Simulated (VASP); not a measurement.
# ZnS (F-43m) in VASP: vibrations by perturbation theory with PBE

Aim: the vibrations by perturbation theory of ZnS with PBE.

Everything below comes from runs of VASP 6.6.1. Logs are shortened: lines on timing, memory, paths and dates and some standing lists are left out, and cuts for length are marked.

### Step 1. The cell of the first run

It takes space group F-43m (No. 216, cubic). Conventional cell: a = 5.407 Å, b = 5.407 Å, c = 5.407 Å, α = 90.00°, β = 90.00°, γ = 90.00°. Zn (site symmetry -43m) has 4 S at 2.34 Å within 3.1 Å. Within 3.1 Å of S (site symmetry -43m) lie 4 Zn at 2.34 Å.

### Step 2. Vibrations by perturbation theory, PBE (19.76 Å³/atom)

File INCAR:

```
SYSTEM = ZnS
  ALGO = Normal
  EDIFF = 1E-8
  ENCUT = 500
  GGA = PE
  GGA_COMPAT = .FALSE.
  IBRION = 8
  ISIF = 2
  ISMEAR = 0
  LASPH = .TRUE.
  LCHARG = .FALSE.
  LEPSILON = .TRUE.
  LREAL = .FALSE.
  LWAVE = .FALSE.
  NELM = 120
  NSW = 1
  PREC = Accurate
  SIGMA = 0.01
```

File KPOINTS:

```
k-points
0
G
  10 10 10
  0 0 0
```

File POSCAR:

```
ZnS
1.0
    0.0000000000      2.7033986427      2.7033986427
    2.7033986427      0.0000000000      2.7033986427
    2.7033986427      2.7033986427      0.0000000000
Zn S
1 1
Direct
    0.2500000000      0.2500000000      0.2500000000
    0.0000000000      0.0000000000      0.0000000000
```

Potentials or basis: VASP PAW PBE potentials, release 64 (Zn, S).

On the command line:

```bash
> cat potpaw_PBE.64/Zn/POTCAR potpaw_PBE.64/S/POTCAR > POTCAR
> mpirun -np 1 vasp_std > vasp.out
```

OUTCAR:

```text
SYSTEM = ZnS
   EDIFF = 1E-8
   ENCUT = 500
   GGA = PE
   IBRION = 8
   ISIF = 2
   ISMEAR = 0
   LASPH = .TRUE.
   LEPSILON = .TRUE.
   LREAL = .FALSE.
   NELM = 120
   NSW = 1
   PREC = Accurate

 ion  position               nearest neighbor table
   1  0.250  0.250  0.250-   2 2.34   2 2.34   2 2.34   2 2.34
   2  0.000  0.000  0.000-   1 2.34   1 2.34   1 2.34   1 2.34

  LATTYP: Found a face centered cubic cell.
 ALAT       =     5.4067972854

  Lattice vectors:

 A1 = (   0.0000000000,   2.7033986427,   2.7033986427)
 A2 = (   2.7033986427,   0.0000000000,   2.7033986427)
 A3 = (   2.7033986427,   2.7033986427,   0.0000000000)

Analysis of symmetry for initial positions (statically):
=====================================================================
 Subroutine PRICEL returns:
 Original cell was already a primitive cell.

 Routine SETGRP: Setting up the symmetry group for a
 face centered cubic supercell.

 Subroutine GETGRP returns: Found 24 space group operations
 (whereof 24 operations were pure point group operations)
 out of a pool of 48 trial point group operations.

The static configuration has the point symmetry T_d .

Analysis of symmetry for dynamics (positions and initial velocities):
=====================================================================
 Subroutine PRICEL returns:
 Original cell was already a primitive cell.

 Routine SETGRP: Setting up the symmetry group for a
 face centered cubic supercell.

 Subroutine GETGRP returns: Found 24 space group operations
 (whereof 24 operations were pure point group operations)
 out of a pool of 48 trial point group operations.

The dynamic configuration has the point symmetry T_d .

 Subroutine INISYM returns: Found 24 space group operations
 (whereof 24 operations are pure point group operations),
 and found     1 'primitive' translations

[... 616 lines left out ...]
     0.00000  5.50041  0.01436

 MACROSCOPIC STATIC DIELECTRIC TENSOR (including local field effects in DFT)
 ------------------------------------------------------
           5.929930     0.000000    -0.000000
           0.000000     5.929930     0.000000
           0.000000    -0.000000     5.929930
 ------------------------------------------------------

 PIEZOELECTRIC TENSOR (including local field effects)  for field in x, y, z        (e  Angst)
          XX          YY          ZZ          XY          YZ          ZX
  --------------------------------------------------------------------------------
  x    -0.00000    -0.00000     0.00000     0.00000     1.67629     0.00000
  y    -0.00000     0.00000    -0.00000     0.00000     0.00000     1.67629
  z    -0.00000    -0.00000     0.00000     1.67629     0.00000     0.00000

 PIEZOELECTRIC TENSOR (including local field effects)  for field in x, y, z        (C/m^2)
          XX          YY          ZZ          XY          YZ          ZX
  --------------------------------------------------------------------------------
  x    -0.00000    -0.00000     0.00000     0.00000     0.67967     0.00000
  y    -0.00000     0.00000    -0.00000     0.00000     0.00000     0.67967
  z    -0.00000    -0.00000     0.00000     0.67967     0.00000     0.00000

 BORN EFFECTIVE CHARGES (including local field effects) (in |e|, cummulative output)
 ---------------------------------------------------------------------------------
 ion    1
    1     2.01007     0.00000     0.00000
    2     0.00000     2.01007     0.00000
    3     0.00000     0.00000     2.01007
 ion    2
    1    -2.01007     0.00000     0.00000
    2     0.00000    -2.01007     0.00000
    3    -0.00000     0.00000    -2.01007

 INTERNAL STRAIN TENSOR FOR ION    2 for displacements in x,y,z  (eV/Angst):
          X           Y           Z          XY          YZ          ZX
  --------------------------------------------------------------------------------
  x     0.00000    -0.00000    -0.00000     0.00000     5.50041     0.00000
  y    -0.00000     0.00000    -0.00000     0.00000     0.00000     5.50041
  z    -0.00000    -0.00000     0.00000     5.50041     0.00000     0.00000

 SECOND DERIVATIVES (NOT SYMMETRIZED)
 ------------------------------------
               1X          1Y          1Z          2X          2Y          2Z
  1X    -5.787725    0.000000    0.000000    5.787725    0.000000    0.000000
  1Y     0.000000   -5.787725    0.000000    0.000000    5.787725    0.000000
  1Z     0.000000    0.000000   -5.787725    0.000000    0.000000    5.787725
  2X     5.784051    0.000000    0.000000   -5.784051    0.000000    0.000000
  2Y     0.000000    5.784051    0.000000    0.000000   -5.784051    0.000000
  2Z     0.000000    0.000000    5.784051    0.000000    0.000000   -5.784051

 Eigenvectors and eigenvalues of the dynamical matrix
 ----------------------------------------------------

   1 f  =    8.106593 THz    50.935229 2PiTHz  270.406852 cm-1    33.526162 meV
             X         Y         Z           dx          dy          dz
      1.351699  1.351699  1.351699     0.000000    0.573734    0.000000
      0.000000  0.000000  0.000000     0.000000   -0.819042    0.000000
[... 21 lines left out ...]
   6 f/i=    0.001209 THz     0.007599 2PiTHz    0.040341 cm-1     0.005002 meV
             X         Y         Z           dx          dy          dz
      1.351699  1.351699  1.351699     0.000000    0.000000    0.819042
      0.000000  0.000000  0.000000     0.000000    0.000000    0.573734

--------------------------------------------------------------------------------------------------------

 MACROSCOPIC STATIC DIELECTRIC TENSOR IONIC CONTRIBUTION
 ------------------------------------------------------
           3.197843     0.000000     0.000000
           0.000000     3.197843     0.000000
           0.000000     0.000000     3.197843
 ------------------------------------------------------

 ELASTIC MODULI CONTR FROM IONIC RELAXATION (kBar)
 Direction    XX          YY          ZZ          XY          YZ          ZX
 --------------------------------------------------------------------------------
 XX          -0.0000     -0.0000     -0.0000      0.0000      0.0000      0.0000
 YY          -0.0000     -0.0000     -0.0000      0.0000      0.0000      0.0000
 ZZ          -0.0000     -0.0000     -0.0000      0.0000      0.0000      0.0000
 XY           0.0000      0.0000      0.0000   -212.0407      0.0000      0.0000
 YZ           0.0000      0.0000      0.0000      0.0000   -212.0407      0.0000
 ZX           0.0000      0.0000      0.0000      0.0000      0.0000   -212.0407
 --------------------------------------------------------------------------------

 PIEZOELECTRIC TENSOR IONIC CONTR  for field in x, y, z        (C/m^2)
          XX          YY          ZZ          XY          YZ          ZX
  --------------------------------------------------------------------------------
  x     0.00000     0.00000     0.00000     0.00000    -0.77484     0.00000
  y     0.00000     0.00000     0.00000     0.00000     0.00000    -0.77484
  z     0.00000     0.00000     0.00000    -0.77484    -0.00000     0.00000
```

stdout:

```text
POSCAR found type information on POSCAR ZnS
 POSCAR found :  2 types and       2 ions
 scaLAPACK will be used
 LDA part: xc-table for (Slater+PW92), standard interpolation
 POSCAR, INCAR and KPOINTS ok, starting setup
 FFT: planning ... GRIDC
 FFT: planning ... GRID_SOFT
 FFT: planning ... GRID
 WAVECAR not read
 entering main loop
[... 23 lines left out ...]
  Direction:   3
 dielectric tensor                  component  3 :     0.742     0.881     5.930
 Linear response DOF=           2
 Linear response progress:
 first order change of Fermi-energy   0.17331E+00
 force on displaced ion       1 direction 1 :  -5.788   0.000   0.000
 Born effective charge ion    1 direction 1 :   2.008   0.000   0.000
 Linear response progress:
 first order change of Fermi-energy  -0.17304E+00
 force on displaced ion       2 direction 1 :  -5.784  -0.000  -0.000
 Born effective charge ion    2 direction 1 :  -2.011   0.000   0.000
 Born effective charges drift removed
 Linear response finished
```

It took 9.1 min on 1 thread of Intel Xeon (Emerald Rapids), shared host; peak memory 0.35 GiB.

What came out:

```yaml
Electronic_dielectric_tensor_diagonal: 5.93
Born_charges_mean_of_the_diagonal: Zn +2.01; S -2.01 e
Highest_phonon_frequency_at_Γ_LO-TO_splitting_left_out: 270 cm⁻¹
```

Phonon frequencies in cm⁻¹ (negative: imaginary):
| q point | frequencies |
| --- | --- |
| (0.000, 0.000, 0.000) | 0 0 0 270 270 270 |

Electronic dielectric tensor:
```
5.93 0.00 0.00
0.00 5.93 0.00
0.00 0.00 5.93
```

Born effective charge tensors (e):
atom 1, Zn
```
2.01 0.00 0.00
0.00 2.01 0.00
0.00 0.00 2.01
```
atom 2, S
```
-2.01  0.00  0.00
 0.00 -2.01  0.00
 0.00  0.00 -2.01
```

Caveat: the cell stands under pressure or tension, which shifts response properties.
